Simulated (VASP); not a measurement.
Write the native input for VASP 6.6.1 that does the following.

- Task: single point
- Functional: PBE
- Potentials or basis: VASP PAW PBE potentials, release 64 (Cm, As_d)
- Cutoff: 600 eV
- k mesh: 6 × 6 × 6
- Occupations: gaussian, width 0.05 eV
- Spin: collinear spin
- Starting moments: [7.0, 0.0] μB
- Dipole correction: no
- Further INCAR settings: ALGO = Normal; EDIFF = 1e-06; NBANDS = 28

The structure of CmAs lies in POSCAR:

```
CmAs
1.0
    0.0000000000      3.3546856537      3.3546856537
    3.3546856537      0.0000000000      3.3546856537
    3.3546856537      3.3546856537      0.0000000000
Cm As
1 1
Direct
    0.0000000000      0.0000000000      0.0000000000
    0.2500000000      0.2500000000      0.2500000000
```

The input as run:

INCAR

```
PREC = Accurate
ENCUT = 600
EDIFF = 1E-6
ISMEAR = 0
SIGMA = 0.05
LREAL = F
LASPH = T
NELM = 200
ALGO = Normal
ISIF = 2
LWAVE = F
LCHARG = F
ISPIN = 2
MAGMOM = 7 0
LORBIT = 11
LMAXMIX = 6
GGA = PE
NBANDS = 28
GGA_COMPAT = F
```

KPOINTS

```
Automatic mesh
0
Gamma
  6 6 6
```

Potentials or basis: VASP PAW PBE potentials, release 64 (Cm, As_d).

Command:

```bash
$ cat potpaw_PBE.64/Cm/POTCAR potpaw_PBE.64/As_d/POTCAR > POTCAR
$ mpirun -np 1 vasp_std > vasp.out
```

It gave:

| Property | Result |
| --- | --- |
| Pressure | -3.4 GPa |
| Net moment | 0.95 μB per cell |
| Site moments | Cm +1.04; As -0.05 μB |
| Valence electrons inside the program's atomic spheres | Cm 16.21; As 13.63 |

Caveat: the magnetic or orbital state may not be the lowest; the cell stands under tension.

It took 3.1 min on 1 thread of Intel(R) Xeon(R) 6975P-C (Granite Rapids) (shared host), peak memory 0.36 GiB.
